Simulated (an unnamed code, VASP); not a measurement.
**SbSe2 in VASP and in the unnamed code**

```
CELL_PARAMETERS angstrom
3.89160 0.00000 0.00000
-1.94580 3.37023 0.00000
0.00000 0.00000 6.59139
ATOMIC_POSITIONS crystal
Sb 0.00000 0.00000 0.00000
Se 0.66667 0.33333 0.74601
Se 0.33333 0.66667 0.25399
```

Alike in both runs: functional PBE; k mesh 12 × 12 × 8; occupations gaussian, width 0.1 eV; no spin polarisation.

The unnamed code relaxed the structure, and its values are those at the end. VASP's run is a single point on that final structure, the one shown.

```csv
,VASP,unnamed code
version,VASP 6.6.1,unnamed code
potentials or method,"VASP PAW PBE potentials, release 64 (Sb, Se)","scalar-relativistic, plane waves, PAW"
plane-wave cutoff (eV),520,420
valence electrons in the cell,17,47
```

|  | VASP | unnamed code | unnamed code less VASP |
| --- | --- | --- | --- |
| gap on the k mesh at the Fermi level (eV) | none | none | - |
| pressure (GPa) | 0.0 | 0.0 | +0.04 |

A gap of «none» marks a metal or a gap that the smearing closes. The functional is the same, so the differences come from potentials, cutoffs and numerics. VASP's potentials hold 17 valence electrons a cell and the unnamed code's 47, so a difference there can come from the potentials and not from the codes.

Neither program's run includes spin-orbit coupling.
